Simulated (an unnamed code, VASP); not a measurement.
# One calculation of B2N3O, two programs

```xyz
6
Lattice="2.6297 0.0000 0.0000 0.0000 2.6297 0.0000 0.0000 0.0000 10.5162" Properties=species:S:1:pos:R:3 pbc="T T T"
B     0.0000    0.0000    3.1818
B     0.0000    0.0000    7.3343
N     0.0000    1.3148    7.2691
N     1.3148    0.0000    3.2471
N     0.0000    0.0000    0.0000
O     1.3148    1.3148    0.0000
```

Alike in both runs: functional PBE; k mesh 14 × 14 × 4; occupations gaussian, width 0.1 eV; collinear spin.

The unnamed code relaxed the structure, and its values are those at the end. VASP's run is a single point on that final structure, the one shown.

|  | VASP | unnamed code |
| --- | --- | --- |
| version | VASP 6.6.1 | unnamed code |
| potentials or method | VASP PAW PBE potentials, release 64 (B, N, O) | scalar-relativistic, plane waves, PAW |
| plane-wave cutoff (eV) | 520 | 420 |
| valence electrons in the cell | 27 | 27 |

VASP gave:

- gap on the k mesh at the Fermi level (eV): none
- pressure (GPa): -0.3
- net moment per atom (μB): 0.00

Problem. Estimate the unnamed code's values.

Solution. gap on the k mesh at the Fermi level (eV): none; pressure (GPa): 0.0; net moment per atom (μB): 0.00.

A gap of «none» marks a metal or a gap that the smearing closes. The unnamed code's warnings: seeded moment not kept.

How long it took:

|  | unnamed code | VASP |
| --- | --- | --- |
| wall time | 12 min | not given |
| run on | 1 thread | 1 core |
| processor | Intel Xeon at 2.7 GHz | Intel Xeon 8259CL |
| launch command | `dft run input.yaml --threads 1 --pin off --max-ram 2560MiB --backend cpu --events-out ev --progress --plain --runs-dir out` | `mpirun -np 1 vasp_std > vasp.out` |

Each run was timed once on a host shared with other jobs, which can slow it. The unnamed code's time covers its whole relaxation, of 16 steps. The unnamed code was a development build. These times show the scale of the cost.
